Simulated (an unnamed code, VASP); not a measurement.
# One calculation of Pb3Se, two programs

```
Pb Se
1.0
     8.59958    0.00000    0.00000
    -4.29979    7.44746    0.00000
     0.00000    0.00000    5.69025
Pb Se
6 2
Direct
  0.40899 0.20450 0.50000
  0.79550 0.20450 0.50000
  0.20450 0.40899 0.50000
  0.79550 0.59101 0.50000
  0.20450 0.79550 0.50000
  0.59101 0.79550 0.50000
  0.00000 0.00000 0.24895
  0.00000 0.00000 0.75105
```

Alike in both runs: functional PBE; k mesh 3 × 3 × 2; occupations gaussian, width 0.1 eV; no spin polarisation.

The unnamed code relaxed the structure, and its values are those at the end. VASP's run is a single point on that final structure, the one shown.

|  | VASP | unnamed code |
| --- | --- | --- |
| version | VASP 6.6.1 | unnamed code |
| potentials or method | VASP PAW PBE potentials, release 64 (Pb_d, Se) | scalar-relativistic, plane waves, PAW |
| plane-wave cutoff (eV) | 520 | 420 |
| valence electrons in the cell | 96 | 116 |

The unnamed code gave:

```
gap on the k mesh at the Fermi level (eV) : none
pressure (GPa)                            : 0.0
rms of the force components (eV/Å)        : 0.009
```

Estimate VASP's values.

gap on the k mesh at the Fermi level (eV): none; pressure (GPa): 0.0; rms of the force components (eV/Å): 0.008.

A gap of «none» marks a metal or a gap that the smearing closes. VASP's potentials hold 96 valence electrons a cell and the unnamed code's 116, so a difference there can come from the potentials and not from the codes.

The k mesh is coarse, so the values compare programs but aren't converged. Spin-orbit coupling is off throughout.

Run times:

- unnamed code: 241 s of wall time on 1 thread of an Arm Neoverse V1, started by `dft run input.yaml --threads 1 --pin off --max-ram 2560MiB --backend cpu --events-out ev --progress --plain --runs-dir out`.

Each time is that of a single run on a shared host, so it is rough. The unnamed code's time covers its whole relaxation, of 19 steps. The unnamed code was a development build. These times show the scale of the cost.
